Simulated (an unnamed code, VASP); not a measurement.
One calculation of Cl, two programs

```
CELL_PARAMETERS angstrom
3.07265 -2.19770 0.00000
3.07265 2.19770 0.00000
0.00000 0.00000 8.15370
ATOMIC_POSITIONS crystal
Cl 0.87630 0.12370 0.10250
Cl 0.62370 0.37630 0.60250
Cl 0.12370 0.87630 0.89750
Cl 0.37630 0.62370 0.39750
```

Alike in both runs: task relaxation of cell and atoms; functional PBE; k mesh 5 × 5 × 2; occupations fermi-dirac, width 0.05 eV; no spin polarisation.

|  | VASP | unnamed code |
| --- | --- | --- |
| version | VASP 6.6.1 | unnamed code |
| potentials or method | VASP PAW PBE potentials, release 64 (Cl), cutoff 600 eV | plane waves (420 eV) with PAW, scalar-relativistic |
| valence electrons in the cell | 28 | 28 |

```csv
,VASP,unnamed code,unnamed code less VASP
relaxed volume (Å³/atom),34.43,35.29,+0.860
relaxed length of the cell vector where the two differ most in proportion (Å),4.362,4.487,+0.1248
```

Noted on VASP's run: the volume moved by over 15 %.

Run times:

|  | VASP | unnamed code |
| --- | --- | --- |
| wall time | not given | 40 s |
| run on | 1 core | 1 thread |
| processor | AMD EPYC 9R45 (Zen 5) | Intel Xeon Platinum 8259CL (Skylake/Cascade Lake) |
| launch command | `mpirun -np 1 vasp_std > vasp.out` | `dft run input.yaml --threads 1 --pin off --max-ram 3584MiB --backend cpu --events-out ev --progress --plain --runs-dir out` |

Each time is that of a single run on a shared host, so it is rough. The unnamed code's time covers its whole relaxation, of 13 steps. The unnamed code was a development build. These times show the scale of the cost.
